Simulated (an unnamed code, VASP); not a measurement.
Zn: VASP beside the unnamed code

```
Zn
1.0
    -1.88154    1.57475    1.26297
     1.57475   -1.88154    1.26297
     3.19036    3.19036   -1.82486
Zn
2
Direct
  0.95060 0.04940 0.00000
  0.79940 0.20060 0.50000
```

Alike in both runs: task single point; functional LDA; k mesh 17 × 17 × 9; occupations fermi-dirac, width 0.1 eV; no spin polarisation.

```csv
,VASP,unnamed code
version,VASP 6.6.1,unnamed code
potentials or method,"VASP PAW LDA potentials, release 64 (Zn)","plane waves (420 eV) with PAW, scalar-relativistic"
plane-wave cutoff (eV),520,420
valence electrons in the cell,24,24
```

```tsv
	VASP	unnamed code	unnamed code less VASP
pressure (GPa)	5.5	4.7	-0.83
traceless stress, the component that is largest in VASP (GPa)	2.21	2.10	-0.114
```

The unnamed code warns that its potentials were made for another functional, while VASP's fit it. LDA's correlation is that of Perdew and Zunger in VASP and of Perdew and Wang (1992) in the unnamed code.

Run times:

- unnamed code: 7.1 s of wall time on 2 threads of an Intel Xeon Platinum 8375C (Ice Lake).

Each time is that of a single run on a host shared with other jobs, which can slow it. A time includes anything else that the run computed. The unnamed code was a development build.
